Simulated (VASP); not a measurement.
# Zn4Se3S (P-43m) in VASP: a series of runs

The runs below take Zn4Se3S through single point, with PBE.

Program: VASP 6.6.1. These are calculated values, not measurements. Logs are shortened: lines on timing, memory, paths and dates and some standing lists are left out, and cuts for length are marked.

## (1) The cell of the first run

Symmetry: P-43m, No. 215, cubic system. The conventional cell has a = 5.543 Å, b = 5.543 Å, c = 5.543 Å, α = 90.00°, β = 90.00°, γ = 90.00°. Within 3.1 Å of S (site symmetry -43m) lie 4 Zn at 2.34 Å. Zn (site symmetry 3m) has 1 S at 2.34 Å and 3 Se at 2.42 Å within 3.1 Å. Se (site symmetry -42m) has 4 Zn at 2.42 Å within 3.2 Å.

## (2) Single point, PBE (21.29 Å³/atom)

Input file INCAR:

```
  ALGO = Normal
  EDIFF = 1E-6
  ENCUT = 520
  GGA = PE
  ISIF = 2
  ISMEAR = 0
  LASPH = T
  LCHARG = F
  LREAL = F
  LWAVE = F
  NBANDS = 46
  NELM = 60
  PREC = Accurate
  SIGMA = 0.01
```

Input file KPOINTS:

```
k-points
0
Gamma
  4 4 4
```

Input file POSCAR:

```
Zn4Se3S
1.0
    5.5434299613      0.0000000000      0.0000000000
    0.0000000000      5.5434299613      0.0000000000
    0.0000000000      0.0000000000      5.5434299613
S Zn Se
1 4 3
Direct
    0.0000000000      0.0000000000      0.0000000000
    0.7566157996      0.7566157996      0.7566157996
    0.2433842004      0.2433842004      0.7566157996
    0.2433842004      0.7566157996      0.2433842004
    0.7566157996      0.2433842004      0.2433842004
    0.5000000000      0.5000000000      0.0000000000
    0.5000000000      0.0000000000      0.5000000000
    0.0000000000      0.5000000000      0.5000000000
```

Potentials or basis: VASP PAW PBE potentials, release 64 (S, Zn, Se).

Command:

```
$ cat potpaw_PBE.64/S/POTCAR potpaw_PBE.64/Zn/POTCAR potpaw_PBE.64/Se/POTCAR > POTCAR
$ mpirun -np 1 vasp_std > vasp.out
```

OUTCAR:

```text
EDIFF = 1E-6
   ENCUT = 520
   GGA = PE
   ISIF = 2
   ISMEAR = 0
   LASPH = T
   LREAL = F
   NELM = 60
   PREC = Accurate

 ion  position               nearest neighbor table
   1  0.000  0.000  0.000-   2 2.34   3 2.34   4 2.34   5 2.34
   2  0.757  0.757  0.757-   1 2.34   6 2.42   7 2.42   8 2.42
   3  0.243  0.243  0.757-   1 2.34   6 2.42   7 2.42   8 2.42
   4  0.243  0.757  0.243-   1 2.34   6 2.42   7 2.42   8 2.42
   5  0.757  0.243  0.243-   1 2.34   6 2.42   7 2.42   8 2.42
   6  0.500  0.500  0.000-   2 2.42   3 2.42   4 2.42   5 2.42
   7  0.500  0.000  0.500-   2 2.42   3 2.42   4 2.42   5 2.42
   8  0.000  0.500  0.500-   2 2.42   3 2.42   4 2.42   5 2.42

  LATTYP: Found a simple cubic cell.
 ALAT       =     5.5434299613

  Lattice vectors:

 A1 = (   5.5434299613,   0.0000000000,   0.0000000000)
 A2 = (   0.0000000000,   5.5434299613,   0.0000000000)
 A3 = (   0.0000000000,   0.0000000000,   5.5434299613)

Analysis of symmetry for initial positions (statically):
=====================================================================
 Subroutine PRICEL returns:
 Original cell was already a primitive cell.

 Routine SETGRP: Setting up the symmetry group for a
 simple cubic supercell.

 Subroutine GETGRP returns: Found 24 space group operations
 (whereof 24 operations were pure point group operations)
 out of a pool of 48 trial point group operations.

The static configuration has the point symmetry T_d .

Analysis of symmetry for dynamics (positions and initial velocities):
=====================================================================
 Subroutine PRICEL returns:
 Original cell was already a primitive cell.

 Routine SETGRP: Setting up the symmetry group for a
 simple cubic supercell.

 Subroutine GETGRP returns: Found 24 space group operations
 (whereof 24 operations were pure point group operations)
 out of a pool of 48 trial point group operations.

The dynamic configuration has the point symmetry T_d .

 Subroutine INISYM returns: Found 24 space group operations
 (whereof 24 operations are pure point group operations),
 and found     1 'primitive' translations

----------------------------------------------------------------------------------------

                                     Primitive cell

  volume of cell :     170.3475

[... 83 lines left out ...]
   ENCUT  =  520.0 eV  38.22 Ry    6.18 a.u.  10.31 10.31 10.31*2*pi/ulx,y,z
   NELM   =     60;   NELMIN=  2; NELMDL= -5     # of ELM steps
   EDIFF  = 0.1E-05   stopping-criterion for ELM
   LREAL  =      F    real-space projection
[... 7 lines left out ...]
   TEBEG  =    0.0;   TEEND  =   0.0 temperature during run
   PSTRESS=    0.0 pullay stress
   NELECT =      72.0000    total number of electrons
   NUPDOWN=      -1.0000    fix difference up-down
   EMIN   =  10.00;   EMAX   =-10.00  energy-range for DOS
   EFERMI =   0.00;   METHOD = LEGACY
   ISMEAR =     0;   SIGMA  =   0.01  broadening in eV -4-tet -1-fermi 0-gaus
   EFERMI_NEDOS =   21; number of points for ismear=-14 and -15
   IALGO  =     38    algorithm
   IMIX   =      4    mixing-type and parameters
     AMIX     =   0.40;   BMIX     =  1.00
     AMIX_MAG =   1.60;   BMIX_MAG =  1.00
  volume/ion in A,a.u.               =      21.29       143.70
  Fermi-wavevector in a.u.,A,eV,Ry     =   1.228590  2.321699 20.537100  1.509434
  Thomas-Fermi vector in A             =   2.363510
   LORBIT       =      0    0 simple, 1 ext, 2 COOP (PROOUT), +10 PAW based schemes
   GGA     = PE    functional components
   LHFCALC =     F    Hartree Fock is set to
   AEXX    =    0.0000 exact exchange contribution
   IVDW    =     0    specifies the selected vdW correction
   LEPSILON=     F    determine dielectric tensor
   LRPA    =     F    only Hartree local field effects (RPA)
 non-spin polarized calculation
 Gauss-broadening in eV      SIGMA  =   0.01
  energy-cutoff  :      520.00
  volume of cell :      170.35
 maximum number of plane-waves:      4632
 NGX is ok and might be reduce to    42
   NGX = 21   NGY = 21   NGZ = 21

 number of electron      71.9999962 magnetization

 Free energy of the ion-electron system (eV)
  ---------------------------------------------------
  ext. energy  EPLUGINS =         0.00000000
  ---------------------------------------------------
  free energy    TOTEN  =       -24.73436033 eV

  energy without entropy =      -24.73436033  energy(sigma->0) =      -24.73436033

 E-fermi :   2.1174     XC(G=0):  -9.5441

 val. band max:        2.0298799912   @ k =   0.0000   0.0000   0.0000
 cond. band min:       3.5976055567   @ k =   0.0000   0.0000   0.0000
 fundamental gap:      1.5677255655
 Fermi energy:         2.1173883481

 k-point     1 :       0.0000    0.0000    0.0000
  band No.  band energies     occupation
      1     -11.4307      2.00000
      2     -10.3066      2.00000
      3     -10.2244      2.00000
      4     -10.2244      2.00000
      5      -4.6415      2.00000
      6      -4.6415      2.00000
[... 479 lines left out ...]
     45       8.5663      0.00000
     46       8.6172      0.00000

------------------------ aborting loop because EDIFF is reached ----------------------------------------

  FORCE on cell =-STRESS in cart. coord.  units (eV):
  Direction    XX          YY          ZZ          XY          YZ          ZX
  --------------------------------------------------------------------------------------
  -------------------------------------------------------------------------------------
  Total        4.8129618      4.8129618      4.8129618     -0.0000000     -0.0000000      0.0000000
  in kB       45.2675825     45.2675825     45.2675825     -0.0000000     -0.0000000      0.0000000
  external PRESSURE =      45.2675825 kB  Pullay stress =       0.0000000 kB

 VOLUME and BASIS-vectors are now :
 -----------------------------------------------------------------------------
  energy-cutoff  :      520.00
  volume of cell :      170.35
      direct lattice vectors                 reciprocal lattice vectors
     5.543429961  0.000000000  0.000000000     0.180393729  0.000000000  0.000000000
     0.000000000  5.543429961  0.000000000     0.000000000  0.180393729  0.000000000
     0.000000000  0.000000000  5.543429961     0.000000000  0.000000000  0.180393729

 POSITION                                       TOTAL-FORCE (eV/Angst)
 -----------------------------------------------------------------------------------
      0.00000      0.00000      0.00000        -0.000000      0.000000      0.000000
      4.19425      4.19425      4.19425         0.017885      0.017885      0.017885
      1.34918      1.34918      4.19425        -0.017885     -0.017885      0.017885
      1.34918      4.19425      1.34918        -0.017885      0.017885     -0.017885
      4.19425      1.34918      1.34918         0.017885     -0.017885     -0.017885
      2.77171      2.77171      0.00000        -0.000000     -0.000000     -0.000000
      2.77171      0.00000      2.77171        -0.000000     -0.000000     -0.000000
      0.00000      2.77171      2.77171        -0.000000     -0.000000     -0.000000
 -----------------------------------------------------------------------------------
    total drift:                               -0.000000     -0.000000      0.000000

  FREE ENERGIE OF THE ION-ELECTRON SYSTEM (eV)
  ---------------------------------------------------
  free  energy   TOTEN  =       -24.7343603334 eV

  energy  without entropy=      -24.7343603334  energy(sigma->0) =      -24.73436033
```

OSZICAR:

```text
N       E                     dE             d eps       ncg     rms          rms(c)
DAV:   1     0.558191492809E+03    0.55819E+03   -0.32657E+04   920   0.182E+03
DAV:   2     0.462571156403E+02   -0.51193E+03   -0.49234E+03   920   0.421E+02
DAV:   3    -0.230227173884E+02   -0.69280E+02   -0.68202E+02  1030   0.144E+02
DAV:   4    -0.260036230288E+02   -0.29809E+01   -0.29693E+01  1074   0.292E+01
DAV:   5    -0.260358118982E+02   -0.32189E-01   -0.32179E-01  1034   0.301E+00    0.113E+01
DAV:   6    -0.247421127373E+02    0.12937E+01   -0.29826E+00  1316   0.361E+01    0.860E+00
DAV:   7    -0.247439469049E+02   -0.18342E-02   -0.24724E+00  1010   0.643E+00    0.353E+00
DAV:   8    -0.247327971750E+02    0.11150E-01   -0.97344E-02  1182   0.331E+00    0.130E+00
DAV:   9    -0.247339357247E+02   -0.11385E-02   -0.26382E-02  1160   0.194E+00    0.312E-01
DAV:  10    -0.247339781229E+02   -0.42398E-04   -0.21233E-03  1080   0.479E-01    0.183E-01
DAV:  11    -0.247343286871E+02   -0.35056E-03   -0.10783E-03  1126   0.141E-01    0.516E-02
DAV:  12    -0.247343295852E+02   -0.89807E-06   -0.17795E-04  1110   0.785E-02    0.359E-02
DAV:  13    -0.247343584728E+02   -0.28888E-04   -0.79705E-05   992   0.516E-02    0.206E-02
DAV:  14    -0.247343596373E+02   -0.11645E-05   -0.85112E-06  1102   0.402E-02    0.470E-03
DAV:  15    -0.247343603334E+02   -0.69614E-06   -0.20801E-06   744   0.686E-03
   1 F= -.24734360E+02 E0= -.24734360E+02  d E =-.146321E-36
```

stdout:

```text
POSCAR found type information on POSCAR S ZnSe
 POSCAR found :  3 types and       8 ions
 scaLAPACK will be used
 LDA part: xc-table for (Slater+PW92), standard interpolation
 POSCAR, INCAR and KPOINTS ok, starting setup
 FFT: planning ... GRIDC
 FFT: planning ... GRID_SOFT
 FFT: planning ... GRID
 WAVECAR not read
 entering main loop
```

It took 87 s on 1 thread of Intel Xeon 8259CL, shared host; peak memory 0.28 GiB.

What came out:

| Property | Result |
| --- | --- |
| Free energy | -24.7344 eV |
| Pressure | 4.5 GPa |
| Largest force | 0.031 eV/Å |
| Band gap on the k mesh | 1.57 eV |

Forces on the atoms (eV/Å):
```
S    0.000  0.000  0.000
Zn   0.018  0.018  0.018
Zn  -0.018 -0.018  0.018
Zn  -0.018  0.018 -0.018
Zn   0.018 -0.018 -0.018
Se   0.000  0.000  0.000
Se   0.000  0.000  0.000
Se   0.000  0.000  0.000
```

Caveat: the cell stands under pressure.

## (3) Single point, PBE (21.97 Å³/atom)

This run uses another cell than the first one, of 21.97 Å³/atom.

Input file INCAR:

```
SYSTEM = Zn4Se3S
PREC = Accurate ; ENCUT = 520
EDIFF = 1E-6 ; ISMEAR = 0
SIGMA = 0.01 ; LREAL = .False.
LASPH = .True. ; NELM = 60
ALGO = Normal ; ISIF = 2
LWAVE = .False. ; LCHARG = .False.
GGA = PE ; NBANDS = 46
```

Input file KPOINTS:

```
Automatic mesh
0
Gamma
  4 4 4
  0 0 0
```

POSCAR: that of step 2 with these lines changed.

```diff
@@ -2,5 +2,5 @@
 1.0
-    5.5434299613      0.0000000000      0.0000000000
-    0.0000000000      5.5434299613      0.0000000000
-    0.0000000000      0.0000000000      5.5434299613
+    5.6017861440      0.0000000000      0.0000000000
+    0.0000000000      5.6017861440      0.0000000000
+    0.0000000000      0.0000000000      5.6017861440
 S Zn Se
```

Potentials or basis: VASP PAW PBE potentials, release 64 (S, Zn, Se).

Command:

```
$ cat potpaw_PBE.64/S/POTCAR potpaw_PBE.64/Zn/POTCAR potpaw_PBE.64/Se/POTCAR > POTCAR
$ mpirun -np 1 vasp_std > vasp.out
```

OUTCAR:

```text
SYSTEM = Zn4Se3S
   PREC = Accurate
   ENCUT = 520
   EDIFF = 1E-6
   ISMEAR = 0
   LREAL = .False.
   LASPH = .True.
   NELM = 60
   ISIF = 2
   GGA = PE

 ion  position               nearest neighbor table
   1  0.000  0.000  0.000-   2 2.36   3 2.36   4 2.36   5 2.36
   2  0.757  0.757  0.757-   1 2.36   6 2.45   7 2.45   8 2.45
   3  0.243  0.243  0.757-   1 2.36   6 2.45   7 2.45   8 2.45
   4  0.243  0.757  0.243-   1 2.36   6 2.45   7 2.45   8 2.45
   5  0.757  0.243  0.243-   1 2.36   6 2.45   7 2.45   8 2.45
   6  0.500  0.500  0.000-   2 2.45   3 2.45   4 2.45   5 2.45
   7  0.500  0.000  0.500-   2 2.45   3 2.45   4 2.45   5 2.45
   8  0.000  0.500  0.500-   2 2.45   3 2.45   4 2.45   5 2.45

  LATTYP: Found a simple cubic cell.
[... 684 lines left out ...]
  in kB       22.1031390     22.1031390     22.1031390     -0.0000000      0.0000000     -0.0000000
  external PRESSURE =      22.1031390 kB  Pullay stress =       0.0000000 kB

 VOLUME and BASIS-vectors are now :
 -----------------------------------------------------------------------------
  energy-cutoff  :      520.00
  volume of cell :      175.78
      direct lattice vectors                 reciprocal lattice vectors
     5.601786144  0.000000000  0.000000000     0.178514491  0.000000000  0.000000000
     0.000000000  5.601786144  0.000000000     0.000000000  0.178514491  0.000000000
     0.000000000  0.000000000  5.601786144     0.000000000  0.000000000  0.178514491

 POSITION                                       TOTAL-FORCE (eV/Angst)
 -----------------------------------------------------------------------------------
      0.00000      0.00000      0.00000        -0.000000     -0.000000     -0.000000
      4.23840      4.23840      4.23840         0.008941      0.008941      0.008941
      1.36339      1.36339      4.23840        -0.008941     -0.008941      0.008941
      1.36339      4.23840      1.36339        -0.008941      0.008941     -0.008941
      4.23840      1.36339      1.36339         0.008941     -0.008941     -0.008941
      2.80089      2.80089      0.00000        -0.000000     -0.000000     -0.000000
      2.80089      0.00000      2.80089        -0.000000     -0.000000     -0.000000
      0.00000      2.80089      2.80089        -0.000000     -0.000000     -0.000000
 -----------------------------------------------------------------------------------
    total drift:                               -0.000000     -0.000000     -0.000000

  FREE ENERGIE OF THE ION-ELECTRON SYSTEM (eV)
  ---------------------------------------------------
  free  energy   TOTEN  =       -24.8479426483 eV

  energy  without entropy=      -24.8479426483  energy(sigma->0) =      -24.84794265
```

Wall time 93 s (1 thread of Intel Xeon 8259CL, shared host); peak memory 0.28 GiB.

What came out:

| Property | Result |
| --- | --- |
| Free energy | -24.8479 eV |
| Pressure | 2.2 GPa |
| Largest force | 0.015 eV/Å |
| Band gap on the k mesh | 1.44 eV |

Forces in eV/Å, atoms in the order of the input:
```
S    0.000  0.000  0.000
Zn   0.009  0.009  0.009
Zn  -0.009 -0.009  0.009
Zn  -0.009  0.009 -0.009
Zn   0.009 -0.009 -0.009
Se   0.000  0.000  0.000
Se   0.000  0.000  0.000
Se   0.000  0.000  0.000
```
